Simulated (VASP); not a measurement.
AlC, 2 atoms in the cell. Symmetry: Pm-3m, No. 221, cubic system. The conventional cell has a = 2.692 Å, b = 2.692 Å, c = 2.692 Å, α = 90.00°, β = 90.00°, γ = 90.00°. Al (site symmetry m-3m) has 8 C at 2.33 Å and 6 Al at 2.69 Å within 3.1 Å. C (site symmetry m-3m) has 8 Al at 2.33 Å and 6 C at 2.69 Å within 3.1 Å. The cell was generated, and may not be a known phase.

* Program: VASP 6.6.1
* Task: relaxation of cell and atoms
* Functional: PBE
* Potentials or basis: VASP PAW PBE potentials, release 64 (Al, C)
* Cutoff: 600 eV
* k mesh: 20 × 20 × 20
* Occupations: gaussian, width 0.1 eV
* Spin: no spin polarisation
* Dipole correction: no
* Further INCAR settings: ALGO = Normal; EDIFF = 1e-07; IBRION = 2; EDIFFG = -0.01; NSW = 100; ISIF = 3

Potentials or basis: VASP PAW PBE potentials, release 64 (Al, C).

Launch:

```sh
$ cat potpaw_PBE.64/Al/POTCAR potpaw_PBE.64/C/POTCAR > POTCAR
$ mpirun -np 1 vasp_std > vasp.out
```

Hardware: 1 thread of Intel Xeon 8481C (shared host).

Estimate the wall time of this run.

Wall time 38 s on 1 thread of Intel Xeon 8481C, on a shared host, peak memory 0.18 GiB. Counts: scf iterations 24, k points 286, ion steps 3.
